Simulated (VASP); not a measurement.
Here is a VASP 6.6.1 calculation.

File INCAR:

```
PREC = Accurate ; ENCUT = 520
EDIFF = 1E-6 ; ISMEAR = -1
SIGMA = 0.1034 ; LREAL = Auto
LASPH = T ; NELM = 60
ALGO = Normal ; ISIF = 2
LWAVE = F ; LCHARG = F
GGA = PE ; IVDW = 12
NBANDS = 54
```

File KPOINTS:

```
Automatic mesh
0
Gamma
  2 2 2
  0.5 0.5 0.5
```

Contents of POSCAR:

```
CN2O
1.0
    4.5026497556     -4.5026497556      0.0000000000
    4.5026497556      4.5026497556      0.0000000000
    0.0000000000      0.0000000000      6.4030879809
C N O
4 8 4
Direct
    0.5039599176     -0.1840072058      0.5235327095
    0.1734962838      1.0336444655      0.7269034900
    0.4532740965      0.3818634789      0.3563796104
    0.9008217872      0.6855918554      0.4857490650
    0.4172725177     -0.0366395365      0.1259707820
    0.2178848130      0.5933759331     -0.1753886567
    0.8246312064      0.3680123016      0.3133869167
    0.6801268511      1.3649651502      0.8716892563
    0.3008420760      0.5396574533     -0.0393674116
    0.3034728602      0.1047865203      0.1592244247
    0.6005444898      1.2188843898      0.8780605572
    0.8757585453      0.2444565000      0.2138771174
    0.5429796082     -0.2169427011      0.6898836957
   -0.0005253573      1.0825795397      0.7089371587
    0.3777206961      0.5470245597      0.3905309450
    0.9712701936      0.8079790118      0.3765409764
```

Potentials or basis: VASP PAW PBE potentials, release 64 (C, N, O).

Run with:

```sh
$ cat potpaw_PBE.64/C/POTCAR potpaw_PBE.64/N/POTCAR potpaw_PBE.64/O/POTCAR > POTCAR
$ mpirun -np 1 vasp_std > vasp.out
```

Task: What does it give for the dispersion energy per atom?

Result: -0.087 eV.

Task: Estimate the largest force.

Result: 9.788 eV/Å.

Task: What does it give for the band gap on the k mesh?

Result: 4.10 eV.

Forces on the atoms (eV/Å):
```
C    1.810  1.787 -2.914
C   -0.675  1.821 -0.214
C    0.988  3.040  1.205
C    0.237 -0.185  0.935
N    0.423  7.030  1.475
N   -1.219  3.867 -5.098
N    2.376  6.099  5.028
N    9.367  2.768 -0.630
N    0.486 -3.394  5.258
N   -1.366 -7.158 -1.381
N   -8.813 -2.834 -0.421
N   -2.597 -7.245 -5.252
O    0.302 -1.270  3.813
O    0.850 -1.261  0.236
O   -2.697 -3.117 -1.116
O    0.527  0.054 -0.924
```

Caveat: the standard files for N, O and F lose accuracy on very short bonds; the atoms stand as in a frame of molecular dynamics; a shifted mesh leaves out Γ, where band edges can lie; forces of over 1 eV/Å act on the atoms, so gaps and moduli don't describe the material at rest. A k mesh can miss the band edges.

The PBE+D3(BJ) single point behind this (16 atoms in its input) took 65 s of wall time on one MPI rank of Intel Xeon Platinum 8124M (Skylake/Cascade Lake). The host was shared with other jobs, which can slow a run.
